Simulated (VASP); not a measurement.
# Mo5S8 in VASP: notebook

The runs below take Mo5S8 through single point, with LDA.

Everything below comes from runs of VASP 6.6.1. Logs are shortened: lines on timing, memory, paths and dates and some standing lists are left out, and cuts for length are marked.

## (1) The cell of the first run

The cell holds a slab with vacuum, 13 atoms: a = 6.360 Å, b = 6.360 Å, c = 14.150 Å, α = 90.00°, β = 90.00°, γ = 120.00°.

## (2) Single point, LDA

INCAR

```
  PREC = Accurate
  ENCUT = 400
  EDIFF = 1E-6
  ISMEAR = 0
  SIGMA = 0.05
  LREAL = False
  LASPH = True
  NELM = 120
  ALGO = Normal
  ISIF = 2
  LWAVE = False
  LCHARG = False
  NBANDS = 71
  GGA_COMPAT = False
  NELMDL = -8
```

KPOINTS

```
Automatic mesh
0
Gamma
  2 2 1
```

POSCAR

```
Mo5S8
1.0
    6.3600000000      0.0000000000      0.0000000000
   -3.1800000000      5.5079220000      0.0000000000
    0.0000000000      0.0000000000     14.1500000000
Mo S
5 8
Direct
    0.0021783474      0.0029758027      0.1841515285
    0.0022630259      0.4978063309      0.1842437221
    0.5004496446     -0.0003735656      0.1830291921
    0.4970904815      0.4978897124      0.1841487142
    0.5004273437     -0.0003438209      0.3792210923
    0.3275053802      0.1725601166      0.3004909891
    0.3354298835      0.1646342773      0.0769399844
    0.3275314332      0.6534603387      0.3006989555
    0.3353782545      0.6694798754      0.0770260080
    0.8466613106      0.1725615866      0.3007218417
    0.8305972887      0.1646920827      0.0770286845
    0.8338305305      0.6662296642      0.2895111030
    0.8339367757      0.6661394990      0.0769224846
```

Potentials or basis: VASP PAW LDA potentials, release 64 (Mo_sv, S).

Started as:

```
$ cat potpaw_LDA.64/Mo_sv/POTCAR potpaw_LDA.64/S/POTCAR > POTCAR
$ mpirun -np 1 vasp_std > vasp.out
```

OUTCAR:

```text
PREC = Accurate
   ENCUT = 400
   EDIFF = 1E-6
   ISMEAR = 0
   LREAL = False
   LASPH = True
   NELM = 120
   ISIF = 2
   NELMDL = -8

 ion  position               nearest neighbor table
   1  0.002  0.003  0.184-  12 2.38  11 2.38   7 2.38  13 2.40   6 2.43  10 2.43   2 3.15   4 3.15
                             3 3.18   3 3.18   4 3.21   2 3.21
   2  0.002  0.498  0.184-  12 2.38  11 2.38   9 2.38  13 2.40   8 2.43  10 2.43   4 3.15   1 3.15
                             3 3.18   3 3.18   1 3.21   4 3.21
   3  0.500  1.000  0.183-  11 2.36   9 2.36   7 2.36   6 2.53   8 2.53  10 2.53   5 2.78   4 3.18
                             1 3.18   2 3.18   2 3.18   1 3.18   4 3.18
   4  0.497  0.498  0.184-  12 2.38   9 2.38   7 2.38  13 2.40   6 2.43   8 2.43   2 3.15   1 3.15
                             3 3.18   3 3.18   1 3.21   2 3.21
   5  0.500  1.000  0.379-   6 2.21   8 2.21  10 2.21   3 2.78
   6  0.328  0.173  0.300-   5 2.21   1 2.43   4 2.43   3 2.53
   7  0.335  0.165  0.077-   3 2.36   4 2.38   1 2.38
   8  0.328  0.653  0.301-   5 2.21   2 2.43   4 2.43   3 2.53
   9  0.335  0.669  0.077-   3 2.36   4 2.38   2 2.38
  10  0.847  0.173  0.301-   5 2.21   2 2.43   1 2.43   3 2.53
  11  0.831  0.165  0.077-   3 2.36   1 2.38   2 2.38
  12  0.834  0.666  0.290-   2 2.38   4 2.38   1 2.38
  13  0.834  0.666  0.077-   1 2.40   4 2.40   2 2.40

  LATTYP: Found a hexagonal cell.
 ALAT       =     6.3600000000
 C/A-ratio  =     2.2248427673

  Lattice vectors:

 A1 = (   6.3600000000,   0.0000000000,   0.0000000000)
 A2 = (  -3.1800000000,   5.5079220000,   0.0000000000)
 A3 = (   0.0000000000,   0.0000000000,  14.1500000000)

Analysis of symmetry for initial positions (statically):
=====================================================================
 Subroutine PRICEL returns:
 Original cell was already a primitive cell.

 Routine SETGRP: Setting up the symmetry group for a
 hexagonal supercell.

 Subroutine GETGRP returns: Found  1 space group operations
 (whereof  1 operations were pure point group operations)
 out of a pool of 24 trial point group operations.

The static configuration has the point symmetry C_1 .

Analysis of symmetry for dynamics (positions and initial velocities):
=====================================================================
 Subroutine PRICEL returns:
 Original cell was already a primitive cell.

 Routine SETGRP: Setting up the symmetry group for a
 hexagonal supercell.

 Subroutine GETGRP returns: Found  1 space group operations
 (whereof  1 operations were pure point group operations)
 out of a pool of 24 trial point group operations.

The dynamic configuration has the point symmetry C_1 .

 Subroutine INISYM returns: Found  1 space group operations
 (whereof  1 operations are pure point group operations),
 and found     1 'primitive' translations

----------------------------------------------------------------------------------------

                                     Primitive cell

  volume of cell :     495.6799

  direct lattice vectors                    reciprocal lattice vectors
     6.360000000  0.000000000  0.000000000     0.157232704  0.090778337  0.000000000
    -3.180000000  5.507922000  0.000000000     0.000000000  0.181556674  0.000000000
     0.000000000  0.000000000 14.150000000     0.000000000  0.000000000  0.070671378

  length of vectors
     6.360000000  6.360000374 14.150000000     0.181556685  0.181556674  0.070671378

  position of ions in fractional coordinates (direct lattice)
     0.002178347  0.002975803  0.184151529
     0.002263026  0.497806331  0.184243722
     0.500449645  0.999626434  0.183029192
     0.497090482  0.497889712  0.184148714
     0.500427344  0.999656179  0.379221092
     0.327505380  0.172560117  0.300490989
     0.335429883  0.164634277  0.076939984
     0.327531433  0.653460339  0.300698956
     0.335378255  0.669479875  0.077026008
     0.846661311  0.172561587  0.300721842
     0.830597289  0.164692083  0.077028685
     0.833830531  0.666229664  0.289511103
     0.833936776  0.666139499  0.076922485

  ion indices of the primitive-cell ions
   primitive index   ion index
                 1           1
                 2           2
                 3           3
                 4           4
                 5           5
                 6           6
                 7           7
                 8           8
                 9           9
                10          10
                11          11
                12          12
                13          13

----------------------------------------------------------------------------------------

 KPOINTS: Automatic mesh

Automatic generation of k-mesh.
 Grid dimensions read from file:
 generate k-points for:    2    2    1

 Generating k-lattice:

  Cartesian coordinates                     Fractional coordinates (reciprocal lattice)
     0.078616352  0.045389169  0.000000000     0.500000000  0.000000000  0.000000000
     0.000000000  0.090778337  0.000000000     0.000000000  0.500000000  0.000000000
     0.000000000  0.000000000  0.070671378     0.000000000  0.000000000  1.000000000

  Length of vectors
     0.090778342  0.090778337  0.070671378

  Shift w.r.t. Gamma in fractional coordinates (k-lattice)
     0.000000000  0.000000000  0.000000000

 Subroutine IBZKPT returns following result:
 ===========================================

 Found      4 irreducible k-points:

 Following reciprocal coordinates:
            Coordinates               Weight
  0.000000  0.000000  0.000000      1.000000
  0.500000 -0.000000  0.000000      1.000000
  0.000000  0.500000  0.000000      1.000000
  0.500000  0.500000  0.000000      1.000000
   k-points           NKPTS =      4   k-points in BZ     NKDIM =      4   number of bands    NBANDS=     71
   number of dos      NEDOS =    301   number of ions     NIONS =     13
   total plane-waves  NPLWV = 169344
   dimension x,y,z NGX =    42 NGY =   42 NGZ =   96
   dimension x,y,z NGXF=    84 NGYF=   84 NGZF=  192
   ions per type =               5   8
   NGX,Y,Z   is equivalent  to a cutoff of  10.98, 10.98, 11.28 a.u.
   NGXF,Y,Z  is equivalent  to a cutoff of  21.96, 21.96, 22.56 a.u.
 SYSTEM =  unknown system
   PREC   = accura    normal or accurate (medium, high low for compatibility)
   ISTART =      0    job   : 0-new  1-cont  2-samecut
   ICHARG =      2    charge: 1-file 2-atom 10-const
   ISPIN  =      1    spin polarized calculation?
   LNONCOLLINEAR =      F non collinear calculations
   LSORBIT =      F    spin-orbit coupling
   LASPH  =      T    aspherical Exc in radial PAW
   ENCUT  =  400.0 eV  29.40 Ry    5.42 a.u.  10.37 10.37 23.08*2*pi/ulx,y,z
   NELM   =    120;   NELMIN=  2; NELMDL= -8     # of ELM steps
   EDIFF  = 0.1E-05   stopping-criterion for ELM
   LREAL  =      F    real-space projection
[... 7 lines left out ...]
   TEBEG  =    0.0;   TEEND  =   0.0 temperature during run
   PSTRESS=    0.0 pullay stress
   NELECT =     118.0000    total number of electrons
   NUPDOWN=      -1.0000    fix difference up-down
   EMIN   =  10.00;   EMAX   =-10.00  energy-range for DOS
   EFERMI =   0.00;   METHOD = LEGACY
   ISMEAR =     0;   SIGMA  =   0.05  broadening in eV -4-tet -1-fermi 0-gaus
   EFERMI_NEDOS =   21; number of points for ismear=-14 and -15
   IALGO  =     38    algorithm
   IMIX   =      4    mixing-type and parameters
     AMIX     =   0.40;   BMIX     =  1.00
     AMIX_MAG =   1.60;   BMIX_MAG =  1.00
  volume/ion in A,a.u.               =      38.13       257.31
  Fermi-wavevector in a.u.,A,eV,Ry     =   1.014616  1.917346 14.006459  1.029446
  Thomas-Fermi vector in A             =   2.147854
   LORBIT       =      0    0 simple, 1 ext, 2 COOP (PROOUT), +10 PAW based schemes
   GGA     = CA    functional components
   LHFCALC =     F    Hartree Fock is set to
   AEXX    =    0.0000 exact exchange contribution
   IVDW    =     0    specifies the selected vdW correction
   LEPSILON=     F    determine dielectric tensor
   LRPA    =     F    only Hartree local field effects (RPA)
 non-spin polarized calculation
 Gauss-broadening in eV      SIGMA  =   0.05
  energy-cutoff  :      400.00
  volume of cell :      495.68
 maximum number of plane-waves:      9029
 NGX is ok and might be reduce to    42
   NGX = 21   NGY = 21   NGZ = 47

 number of electron     118.0000011 magnetization

 Free energy of the ion-electron system (eV)
  ---------------------------------------------------
  ext. energy  EPLUGINS =         0.00000000
  ---------------------------------------------------
  free energy    TOTEN  =      -104.56640846 eV

  energy without entropy =     -104.54679552  energy(sigma->0) =     -104.55660199

 E-fermi :   1.4130     XC(G=0):  -6.0104

 val. band max:        1.3084250084   @ k =   0.5000   0.5000   0.0000
 cond. band min:       1.4278708704   @ k =   0.0000   0.5000   0.0000
 fundamental gap:      0.1194458620
 Fermi energy:         1.4129932555

 k-point     1 :       0.0000    0.0000    0.0000
  band No.  band energies     occupation
      1     -59.7965      2.00000
      2     -59.7649      2.00000
      3     -59.7638      2.00000
      4     -59.6469      2.00000
      5     -59.0219      2.00000
      6     -34.3627      2.00000
[... 63 lines left out ...]
     70       3.8133      0.00000
     71       4.0882      0.00000

 k-point     2 :       0.5000   -0.0000    0.0000
  band No.  band energies     occupation
      1     -59.7846      2.00000
      2     -59.7754      2.00000
      3     -59.7640      2.00000
      4     -59.6481      2.00000
      5     -59.0219      2.00000
      6     -34.2762      2.00000
[... 63 lines left out ...]
     70       3.6163      0.00000
     71       3.6391      0.00000

 k-point     3 :       0.0000    0.5000    0.0000
  band No.  band energies     occupation
      1     -59.7847      2.00000
      2     -59.7753      2.00000
      3     -59.7641      2.00000
      4     -59.6481      2.00000
      5     -59.0219      2.00000
      6     -34.2763      2.00000
[... 63 lines left out ...]
     70       3.6163      0.00000
     71       3.6390      0.00000

 k-point     4 :       0.5000    0.5000    0.0000
  band No.  band energies     occupation
      1     -59.7853      2.00000
      2     -59.7739      2.00000
      3     -59.7649      2.00000
      4     -59.6481      2.00000
      5     -59.0219      2.00000
      6     -34.2770      2.00000
[... 63 lines left out ...]
     70       3.6174      0.00000
     71       3.6378      0.00000

------------------------ aborting loop because EDIFF is reached ----------------------------------------

  FORCE on cell =-STRESS in cart. coord.  units (eV):
  Direction    XX          YY          ZZ          XY          YZ          ZX
  --------------------------------------------------------------------------------------
  -------------------------------------------------------------------------------------
  Total       -4.1641746     -4.1677098     -0.2445302     -0.0026596     -0.0030902      0.0059661
  in kB      -13.4597868    -13.4712135     -0.7903907     -0.0085965     -0.0099883      0.0192840
  external PRESSURE =      -9.2404637 kB  Pullay stress =       0.0000000 kB

 VOLUME and BASIS-vectors are now :
 -----------------------------------------------------------------------------
  energy-cutoff  :      400.00
  volume of cell :      495.68
      direct lattice vectors                 reciprocal lattice vectors
     6.360000000  0.000000000  0.000000000     0.157232704  0.090778337  0.000000000
    -3.180000000  5.507922000  0.000000000     0.000000000  0.181556674  0.000000000
     0.000000000  0.000000000 14.150000000     0.000000000  0.000000000  0.070671378

 POSITION                                       TOTAL-FORCE (eV/Angst)
 -----------------------------------------------------------------------------------
      0.00439      0.01639      2.60574        -0.001076     -0.016011     -0.007670
     -1.56863      2.74188      2.60705        -0.013172      0.007475     -0.010412
      0.00405      5.50586      2.58986         0.006820     -0.003379     -0.017274
      1.57821      2.74234      2.60570         0.013416      0.008858     -0.007813
      0.00381      5.50603      5.36598         0.007168     -0.003733      0.059619
      1.53419      0.95045      4.25195        -0.013761      0.008088      0.013076
      1.60980      0.90679      1.08870         0.001610     -0.000842     -0.009969
      0.00510      3.59921      4.25489        -0.001082     -0.008042      0.006254
      0.00406      3.68744      1.08992         0.002770      0.004630     -0.017262
      4.83602      0.95046      4.25521         0.005575      0.004627      0.005435
      4.75888      0.90711      1.08996        -0.002788     -0.004711     -0.017516
      3.18455      3.66954      4.09658        -0.001361      0.000844      0.014564
      3.18551      3.66904      1.08845        -0.004120      0.002197     -0.011033
 -----------------------------------------------------------------------------------
    total drift:                               -0.000363      0.000187      0.000267

  FREE ENERGIE OF THE ION-ELECTRON SYSTEM (eV)
  ---------------------------------------------------
  free  energy   TOTEN  =      -104.5664084645 eV

  energy  without entropy=     -104.5467955166  energy(sigma->0) =     -104.55660199
```

Run time: 7.7 min. Hardware: 1 thread of Intel Xeon 8259CL, shared host; peak memory 0.35 GiB.

What came out:

```
Free energy            : -104.5664 eV
Largest force          : 0.060 eV/Å
Band gap on the k mesh : zero (bands 59 and 60 overlap by 0.15 eV)
```

Forces on the atoms (eV/Å):
```
Mo  -0.001 -0.016 -0.008
Mo  -0.013  0.007 -0.010
Mo   0.007 -0.003 -0.017
Mo   0.013  0.009 -0.008
Mo   0.007 -0.004  0.060
S   -0.014  0.008  0.013
S    0.002 -0.001 -0.010
S   -0.001 -0.008  0.006
S    0.003  0.005 -0.017
S    0.006  0.005  0.005
S   -0.003 -0.005 -0.018
S   -0.001  0.001  0.015
S   -0.004  0.002 -0.011
```

Caveat: the k points lie up to 0.57 Å⁻¹ apart.

## (3) Single point, LDA

INCAR

```
SYSTEM = Mo5S8
PREC     = Accurate       ! precision mode
ENCUT    = 400            ! plane-wave cutoff, eV
EDIFF    = 1E-6           ! SCF threshold, eV
ISMEAR   = 0              ! smearing method
SIGMA    = 0.05           ! smearing width, eV
LREAL    = .False.        ! projectors in reciprocal space
LASPH    = .True.         ! aspherical terms in the spheres
NELM     = 120            ! most SCF steps
ALGO     = Normal         ! electronic algorithm
ISIF     = 2              ! what is computed and relaxed
LWAVE    = .False.        ! write WAVECAR
LCHARG   = .False.        ! write CHGCAR
GGA      = CA             ! functional
NBANDS   = 71             ! bands
GGA_COMPAT= .False.      
NELMDL   = -8
```

KPOINTS

```
regular mesh
0
Gamma
  2 2 1
  0 0 0
```

POSCAR

```
Mo5S8
1.0
    6.3600000000      0.0000000000      0.0000000000
   -3.1800000000      5.5079220000      0.0000000000
    0.0000000000      0.0000000000     14.1500000000
Mo S
5 8
Direct
    0.0021782657      0.0029757139      0.1841515194
    0.0022630310      0.4978062507      0.1842437456
    0.5004496562     -0.0003736436      0.1830291873
    0.4970904809      0.4978897668      0.1841486926
    0.5004272797     -0.0003438683      0.3792210601
    0.3275054034      0.1725601779      0.3004910247
    0.3354298965      0.1646343213      0.0769400000
    0.3275314657      0.6534604157      0.3006989399
    0.3353783084      0.6694798873      0.0770260071
    0.8466613183      0.1725616303      0.3007218375
    0.8305972860      0.1646920563      0.0770286926
    0.8338305531      0.6662296598      0.2895110954
    0.8339366942      0.6661394261      0.0769224735
```

Potentials or basis: VASP PAW LDA potentials, release 64 (Mo_sv, S).

Started as:

```
$ cat potpaw_LDA.64/Mo_sv/POTCAR potpaw_LDA.64/S/POTCAR > POTCAR
$ mpirun -np 1 vasp_std > vasp.out
```

Wall time 7.1 min (1 thread of Intel Xeon 8259CL, shared host); peak memory 0.35 GiB.

It converged, with:

- Free energy: -104.5664 eV
- Largest force: 0.060 eV/Å
- Band gap on the k mesh: zero (bands 59 and 60 overlap by 0.15 eV)

Forces in eV/Å, atoms in the order of the input:
```
Mo  -0.001 -0.016 -0.008
Mo  -0.013  0.007 -0.010
Mo   0.007 -0.003 -0.017
Mo   0.013  0.009 -0.008
Mo   0.007 -0.004  0.060
S   -0.014  0.008  0.013
S    0.002 -0.001 -0.010
S   -0.001 -0.008  0.006
S    0.003  0.005 -0.017
S    0.006  0.005  0.005
S   -0.003 -0.005 -0.018
S   -0.001  0.001  0.015
S   -0.004  0.002 -0.011
```

Levels at points of the mesh, in eV from the Fermi level:
| k point | band 56 | band 57 | band 58 | band 59 | band 60 | band 61 | band 62 | band 63 |
| --- | --- | --- | --- | --- | --- | --- | --- | --- |
| (0.00, 0.00, 0.00) | -1.18 | -0.37 | -0.37 | 0.16 | 0.36 | 0.36 | 1.40 | 1.57 |
| (0.50, 0.00, 0.00) | -1.46 | -0.58 | -0.13 | -0.10 | 0.01 | 0.23 | 1.06 | 1.07 |
| (0.00, 0.50, 0.00) | -1.46 | -0.58 | -0.13 | -0.10 | 0.01 | 0.23 | 1.06 | 1.07 |
| (0.50, 0.50, 0.00) | -1.46 | -0.58 | -0.13 | -0.10 | 0.02 | 0.23 | 1.06 | 1.07 |

Caveat: the k points lie up to 0.57 Å⁻¹ apart.

## (4) Single point, LDA

INCAR is that of step 3.

KPOINTS is that of step 3.

POSCAR

```
Mo5S8
1.0
    6.3600000000      0.0000000000      0.0000000000
   -3.1800000000      5.5079220000      0.0000000000
    0.0000000000      0.0000000000     14.1500000000
Mo S
5 8
Direct
    0.0099496651     -0.0032758271      0.1756635336
   -0.0097220937      0.4816671333      0.1916288339
    0.5207243921      0.0196088470      0.1919920848
    0.5116938402      0.4863071772      0.1920434629
    0.6772992019      0.3269581523      0.3532237456
    0.3066416740      0.1438484423      0.3015392933
    0.3596868478      0.1683856453      0.0757282686
    0.3396726702      0.6636544599      0.2926838163
    0.3395629804      0.6601838225      0.0904934982
    0.8533740929      0.1333334060      0.3013452297
    0.8303699014      0.1658476645      0.0750134982
    0.8560174012      0.6913596453      0.2968722968
    0.8280091775      0.6398331349      0.0759066431
```

Started as:

```
$ cat potpaw_LDA.64/Mo_sv/POTCAR potpaw_LDA.64/S/POTCAR > POTCAR
$ mpirun -np 1 vasp_std > vasp.out
```

It took 6.3 min on 1 thread of Intel Xeon 8259CL, shared host; peak memory 0.35 GiB.

It converged, with:

* Free energy: -104.2933 eV
* Largest force: 2.049 eV/Å
* Band gap on the k mesh: 0.31 eV (least direct gap 0.42 eV)

Forces on the atoms (eV/Å):
```
Mo  -0.122 -0.303 -0.370
Mo  -0.326 -0.010 -1.256
Mo  -0.031 -0.663 -1.074
Mo   0.367 -0.184 -1.167
Mo  -0.064 -0.187  2.040
S   -0.223  0.078  0.020
S   -0.539 -0.062  0.328
S   -0.005  0.060  0.544
S   -0.046  0.181 -0.204
S    0.281  0.383  0.071
S    0.482 -0.065  0.363
S    0.085  0.159  0.167
S    0.140  0.613  0.538
```

Levels at points of the mesh, in eV from the valence-band top:
| k point | band 55 | band 56 | band 57 | band 58 | band 59 | band 60 | band 61 | band 62 | band 63 | band 64 |
| --- | --- | --- | --- | --- | --- | --- | --- | --- | --- | --- |
| (0.00, 0.00, 0.00) | -1.61 | -0.88 | -0.08 | -0.04 | 0.00 | 0.53 | 0.60 | 1.62 | 1.68 | 1.71 |
| (0.50, 0.00, 0.00) | -1.41 | -1.16 | -0.22 | -0.15 | -0.10 | 0.37 | 0.46 | 1.25 | 1.40 | 1.61 |
| (0.00, 0.50, 0.00) | -1.44 | -1.10 | -0.30 | -0.16 | -0.11 | 0.31 | 0.49 | 1.32 | 1.35 | 1.49 |
| (0.50, 0.50, 0.00) | -1.40 | -1.21 | -0.24 | -0.11 | -0.08 | 0.35 | 0.46 | 1.26 | 1.40 | 1.59 |

Caveat: the k points lie up to 0.57 Å⁻¹ apart.
